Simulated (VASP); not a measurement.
PbO: relaxation of cell and atoms with PBEsol

PbO:

```
CELL_PARAMETERS angstrom
4.19838 0.00000 0.00000
-2.09919 3.63591 0.00000
0.00000 0.00000 5.85558
ATOMIC_POSITIONS crystal
Pb 0.33333 0.66667 0.98581
Pb 0.66667 0.33333 0.48581
O 0.33333 0.66667 0.38919
O 0.66667 0.33333 0.88919
```

```json
{
 "Program": "VASP 6.6.1",
 "Task": "relaxation of cell and atoms",
 "Functional": "PBEsol",
 "Potentials or basis": "VASP PAW PBE potentials, release 64 (Pb_d, O)",
 "Cutoff": "600 eV",
 "k mesh": "6 × 6 × 4",
 "Occupations": "fermi-dirac, width 0.02 eV",
 "Spin": "no spin polarisation",
 "Dipole correction": "no",
 "Further INCAR settings": "ALGO = Normal; EDIFF = 1e-06; IBRION = 2; EDIFFG = -0.005; NSW = 80; ISIF = 3"
}
```

The relaxed volume is 21.06 Å³/atom and the relaxed cell is a = 4.171 Å, b = 4.171 Å, c = 5.592 Å, α = 90.00°, β = 90.00°, γ = 120.00°. The space group after relaxing (to 0.1 Å) is P6_3mc (No. 186). The energy gained by relaxing is 12.9 meV/atom, the ionic steps are 15 and the pressure after relaxing is 0.0 GPa. The band gap on the k mesh is 1.78 eV (least direct gap 1.96 eV).

Step by step:
| step | energy change (eV) | largest force (eV/Å) | pressure (GPa) | volume (Å³) |
| --- | --- | --- | --- | --- |
| 1 | 0.0000 | 0.0505 | -3.20 | 89.39 |
| 2 | -0.0378 | 0.1455 | 1.32 | 83.73 |
| 3 | -0.0439 | 0.0889 | -0.02 | 85.20 |
| 4 | -0.0451 | 0.0568 | -0.03 | 85.09 |
| 5 | -0.0458 | 0.0088 | 0.02 | 84.91 |
| 6 | -0.0469 | 0.0087 | -0.02 | 84.86 |
| 7 | -0.0495 | 0.0099 | -0.08 | 84.71 |
| 8 | -0.0511 | 0.0204 | -0.11 | 84.36 |
| 9 | -0.0512 | 0.0175 | -0.09 | 84.46 |
| 10 | -0.0513 | 0.0002 | 0.18 | 83.96 |
| 11 | -0.0514 | 0.0077 | 0.08 | 84.17 |
| 12 | -0.0514 | 0.0086 | 0.06 | 84.19 |
| 13 | -0.0513 | 0.0154 | -0.09 | 84.31 |
| 14 | -0.0514 | 0.0010 | -0.02 | 84.23 |
| 15 | -0.0514 | 0.0018 | -0.01 | 84.23 |

Final structure:
```cif
data_structure
_symmetry_space_group_name_H-M 'P 1'
_symmetry_Int_Tables_number 1
_cell_length_a 4.1706
_cell_length_b 4.1706
_cell_length_c 5.5915
_cell_angle_alpha 90.000
_cell_angle_beta 90.000
_cell_angle_gamma 120.000
_cell_volume 84.23
loop_
_atom_site_label
_atom_site_type_symbol
_atom_site_fract_x
_atom_site_fract_y
_atom_site_fract_z
_atom_site_occupancy
Pb1 Pb 0.33333 0.66667 0.97833 1
Pb2 Pb 0.66667 0.33333 0.47833 1
O1 O 0.33333 0.66667 0.39667 1
O2 O 0.66667 0.33333 0.89667 1
```

Levels at points of the mesh, in eV from the valence-band top:
| k point | band 18 | band 19 | band 20 | band 21 | band 22 | band 23 |
| --- | --- | --- | --- | --- | --- | --- |
| (0.00, 0.00, 0.00) | -2.28 | -2.28 | -2.25 | 3.73 | 4.63 | 4.63 |
| (0.50, 0.00, 0.00) | -2.70 | -1.04 | -0.89 | 2.05 | 3.42 | 4.75 |
| (0.00, 0.00, 0.50) | -2.65 | -1.66 | -1.66 | 3.50 | 3.50 | 4.74 |
| (0.50, 0.00, 0.50) | -2.75 | -0.71 | -0.71 | 1.78 | 1.78 | 4.70 |

It took 8.3 min on 1 thread of Intel(R) Xeon(R) Platinum 8259CL CPU @ 2.50GHz (Skylake/Cascade Lake), with other jobs on the host, peak memory 0.27 GiB.

Caveat: the structure was generated, so it needn't be the stable form of PbO; the PAW data sets were made with another functional, which shifts forces and pressure a little; spin-orbit coupling is left out, which moves the levels of the heavy elements. A k mesh can miss the band edges.
